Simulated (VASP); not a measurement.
# C (P-1) in VASP: further runs, part 2 of 2

VASP 6.6.1.

## (5) Single point, PBEsol

INCAR reads:

```
PREC = Accurate ; ENCUT = 520
EDIFF = 1E-6 ; ISMEAR = -1
SIGMA = 0.1 ; LREAL = False
LASPH = True ; NELM = 60
ALGO = Normal ; ISIF = 2
LWAVE = False ; LCHARG = True
GGA = PS ; LELF = True
LVHAR = True ; NBANDS = 11
```

KPOINTS reads:

```
Automatic mesh
0
Gamma
  16 16 10
```

POSCAR reads:

```
C
1.0
    2.1211785900     -1.2176454000      0.0000000000
    2.1334614100      1.2389186000      0.0000000000
   -1.3790700000     -0.0068953500      3.5028300000
C
2
Direct
    0.8333560000      0.8333560000      0.0000930000
    0.1666440000      0.1666440000      0.9999070000
```

Potentials or basis: VASP PAW PBE potentials, release 64 (C).

Run with:

```bash
$ cat potpaw_PBE.64/C/POTCAR > POTCAR
$ mpirun -np 1 vasp_std > vasp.out
```

OUTCAR:

```text
PREC = Accurate
   ENCUT = 520
   EDIFF = 1E-6
   ISMEAR = -1
   LREAL = False
   LASPH = True
   NELM = 60
   ISIF = 2
   GGA = PS

 ion  position               nearest neighbor table
   1  0.833  0.833  0.000-   2 1.41   2 1.42   2 1.42
   2  0.167  0.167  1.000-   1 1.41   1 1.42   1 1.42

  LATTYP: Found a triclinic cell.
 ALAT       =     2.4458247956
 B/A-ratio  =     1.0086981229
 C/A-ratio  =     1.5472012969
 COS(alpha) =     0.0070859094
 COS(beta)  =     0.3311780069
 COS(gamma) =     0.4999740348

  Lattice vectors:

 A1 = (   2.1211785900,  -1.2176454000,   0.0000000000)
 A2 = (   2.1334614100,   1.2389186000,   0.0000000000)
 A3 = (   0.7421085900,  -1.2245407500,   3.5028300000)

Analysis of symmetry for initial positions (statically):
=====================================================================
 Subroutine PRICEL returns:
 Original cell was already a primitive cell.

 Routine SETGRP: Setting up the symmetry group for a
 triclinic supercell.

 Subroutine GETGRP returns: Found  2 space group operations
 (whereof  2 operations were pure point group operations)
 out of a pool of  2 trial point group operations.

The static configuration has the point symmetry S_2 .

Analysis of symmetry for dynamics (positions and initial velocities):
=====================================================================
 Subroutine PRICEL returns:
 Original cell was already a primitive cell.

 Routine SETGRP: Setting up the symmetry group for a
 triclinic supercell.

 Subroutine GETGRP returns: Found  2 space group operations
 (whereof  2 operations were pure point group operations)
 out of a pool of  2 trial point group operations.

The dynamic configuration has the point symmetry S_2 .

 Subroutine INISYM returns: Found  2 space group operations
 (whereof  2 operations are pure point group operations),
 and found     1 'primitive' translations

[... 117 lines left out ...]
  Thomas-Fermi vector in A             =   2.376721
   LORBIT       =      0    0 simple, 1 ext, 2 COOP (PROOUT), +10 PAW based schemes
   GGA     = PS    functional components
   LHFCALC =     F    Hartree Fock is set to
   AEXX    =    0.0000 exact exchange contribution
   IVDW    =     0    specifies the selected vdW correction
   LEPSILON=     F    determine dielectric tensor
   LRPA    =     F    only Hartree local field effects (RPA)
 non-spin polarized calculation
  energy-cutoff  :      520.00
  volume of cell :       18.30
 maximum number of plane-waves:       507
   NGX =  9   NGY =  9   NGZ = 13

 number of electron       8.0000000 magnetization

 Free energy of the ion-electron system (eV)
  ---------------------------------------------------
  ext. energy  EPLUGINS =         0.00000000
  ---------------------------------------------------
  free energy    TOTEN  =       -19.28711103 eV

  energy without entropy =      -19.28668869  energy(sigma->0) =      -19.28689986

 E-fermi :   4.3375     XC(G=0): -10.2646

 val. band max:        4.0792014489   @ k =   0.3750  -0.3125   0.3000
 cond. band min:       4.6066269218   @ k =   0.3750  -0.3125   0.3000
 fundamental gap:      0.5274254729
 Fermi energy:         4.3375463296

 k-point     1 :       0.0000    0.0000    0.0000
  band No.  band energies     occupation
      1     -15.3711      2.00000
      2      -2.5734      2.00000
      3       1.2993      2.00000
      4       1.3435      2.00000
      5       7.9894      0.00000
      6      12.5731      0.00000
      7      12.8049      0.00000
      8      15.8280      0.00000
      9      17.2680      0.00000
     10      26.8089      0.00000
     11      28.3072      0.00000
[... 309 lines left out ...]
 k-point    24 :      -0.1250    0.0625    0.0000
  band No.  band energies     occupation
      1     -14.7141      2.00000
      2      -1.8279      2.00000
      3      -0.8060      2.00000
      4       0.0188      2.00000
      5       8.8208      0.00000
      6      12.9843      0.00000
      7      13.7405      0.00000
      8      14.8592      0.00000
      9      18.6081      0.00000
     10      25.1769      0.00000
     11      28.4488      0.00000

 [... further k-points ...]

------------------------ aborting loop because EDIFF is reached ----------------------------------------

  FORCE on cell =-STRESS in cart. coord.  units (eV):
  Direction    XX          YY          ZZ          XY          YZ          ZX
  --------------------------------------------------------------------------------------
  -------------------------------------------------------------------------------------
  Total        0.2511076      0.2426307      0.0468998     -0.5067902     -0.0017250     -0.0034518
  in kB       21.9786662     21.2367134      4.1049919    -44.3577671     -0.1509808     -0.3021242
  external PRESSURE =      15.7734572 kB  Pullay stress =       0.0000000 kB

 VOLUME and BASIS-vectors are now :
 -----------------------------------------------------------------------------
  energy-cutoff  :      520.00
  volume of cell :       18.30
      direct lattice vectors                 reciprocal lattice vectors
     2.121178590 -1.217645400  0.000000000     0.237078802 -0.408258037  0.092534660
     2.133461410  1.238918600  0.000000000     0.233007974  0.405907603  0.092534660
    -1.379070000 -0.006895350  3.502830000     0.000000000  0.000000000  0.285483452

 POSITION                                       TOTAL-FORCE (eV/Angst)
 -----------------------------------------------------------------------------------
      3.54550      0.01773      0.00033         0.004860     -0.131636     -0.003050
     -0.66993     -0.00335      3.50250        -0.004860      0.131636      0.003050
 -----------------------------------------------------------------------------------
    total drift:                                0.000000      0.000000     -0.000000

  FREE ENERGIE OF THE ION-ELECTRON SYSTEM (eV)
  ---------------------------------------------------
  free  energy   TOTEN  =       -19.2871110260 eV

  energy  without entropy=      -19.2866886879  energy(sigma->0) =      -19.28689986
```

OSZICAR:

```text
N       E                     dE             d eps       ncg     rms          rms(c)
DAV:   1     0.246454949650E+00    0.24645E+00   -0.40719E+03 28643   0.644E+02
DAV:   2    -0.200286828371E+02   -0.20275E+02   -0.19341E+02 37237   0.120E+02
DAV:   3    -0.205049649938E+02   -0.47628E+00   -0.47524E+00 35733   0.149E+01
DAV:   4    -0.205067957011E+02   -0.18307E-02   -0.18305E-02 33063   0.112E+00
DAV:   5    -0.205068032919E+02   -0.75907E-05   -0.75906E-05 36315   0.659E-02    0.645E+00
DAV:   6    -0.195806228583E+02    0.92618E+00   -0.78067E-01 33219   0.509E+00    0.372E+00
DAV:   7    -0.192846634695E+02    0.29596E+00   -0.87591E-01 34352   0.545E+00    0.981E-01
DAV:   8    -0.192873884165E+02   -0.27249E-02   -0.22704E-02 31545   0.953E-01    0.140E-01
DAV:   9    -0.192870512349E+02    0.33718E-03   -0.69381E-04 34601   0.162E-01    0.652E-02
DAV:  10    -0.192871102302E+02   -0.58995E-04   -0.16922E-04 32588   0.855E-02    0.299E-02
DAV:  11    -0.192871110260E+02   -0.79584E-06   -0.71608E-06 34494   0.156E-02
   1 F= -.19287111E+02 E0= -.19286900E+02  d E =-.422338E-03
```

It took 95 s on 1 thread of Oxide Virtual Turin-like, shared host; peak memory 0.26 GiB.

Results:

- Free energy: -19.2871 eV
- Pressure: 1.6 GPa
- Largest force: 0.132 eV/Å

Forces in eV/Å, atoms in the order of the input:
```
C    0.005 -0.132 -0.003
C   -0.005  0.132  0.003
```

Stress tensor (GPa, compression positive):
```
 2.20 -4.44 -0.03
-4.44  2.12 -0.02
-0.03 -0.02  0.41
```

Caveat: this functional lacks dispersion, which binds layers or chains, so the pressure and a relaxed spacing across them are unreliable; the PAW data sets were made with another functional, which shifts forces and pressure a little.

## (6) Single point, PBEsol

INCAR reads:

```
PREC = Accurate
ENCUT = 520
EDIFF = 1E-6
ISMEAR = -1
SIGMA = 0.1
LREAL = False
LASPH = True
NELM = 80
ALGO = Normal
ISIF = 2
LWAVE = False
LCHARG = False
GGA = PS
NBANDS = 11
```

KPOINTS is that of step 5.

POSCAR reads:

```
C
1.0
    2.1150371800     -1.2070088000      0.0000000000
    2.1396028200      1.2495552000      0.0000000000
   -1.3790700000     -0.0137907000      3.5028300000
C
2
Direct
    0.8333560000      0.8333560000      0.0000930000
    0.1666440000      0.1666440000      0.9999070000
```

Potentials or basis: VASP PAW PBE potentials, release 64 (C).

Run with:

```bash
$ cat potpaw_PBE.64/C/POTCAR > POTCAR
$ mpirun -np 1 vasp_std > vasp.out
```

Wall time 1.9 min (1 thread of Oxide Virtual Turin-like, shared host); peak memory 0.26 GiB.

Results (log left out):

```
Free energy   : -19.2795 eV
Pressure      : 1.7 GPa
Largest force : 0.263 eV/Å
```

Forces in eV/Å, atoms in the order of the input:
```
C    0.013 -0.263 -0.003
C   -0.013  0.263  0.003
```

Stress tensor (GPa, compression positive):
```
 2.36 -8.86 -0.03
-8.86  2.28 -0.03
-0.03 -0.03  0.40
```

Caveat: this functional lacks dispersion, which binds layers or chains, so the pressure and a relaxed spacing across them are unreliable; the PAW data sets were made with another functional, which shifts forces and pressure a little.

## (7) The runs side by side

| cell | pressure (GPa) | largest force (eV/Å) |
| --- | --- | --- |
| a = 2.488, b = 2.425, c = 3.765 Å, angles 108.4, 108.6, 60.0°, 2 atoms | 1.9 | 0.40 |
| a = 2.478, b = 2.435, c = 3.765 Å, angles 108.4, 108.6, 60.0°, 2 atoms | 1.7 | 0.26 |
| a = 2.467, b = 2.446, c = 3.765 Å, angles 108.5, 108.5, 60.0°, 2 atoms | 1.6 | 0.13 |
| a = 2.446, b = 2.467, c = 3.765 Å, angles 108.5, 108.5, 60.0°, 2 atoms | 1.6 | 0.13 |
| a = 2.435, b = 2.478, c = 3.765 Å, angles 108.6, 108.4, 60.0°, 2 atoms | 1.7 | 0.26 |

Alike in all rows: task single point; level PBEsol; potentials or basis VASP PAW PBE potentials, release 64 (C); no spin polarisation; k mesh 16 × 16 × 10; cutoff (eV) 520; smearing fermi-dirac 0.1 eV.

Caveats: this functional lacks dispersion, which binds layers or chains, so the pressure and a relaxed spacing across them are unreliable; the PAW data sets were made with another functional, which shifts forces and pressure a little.

Absolute energies hang on the potentials; compare differences alone.
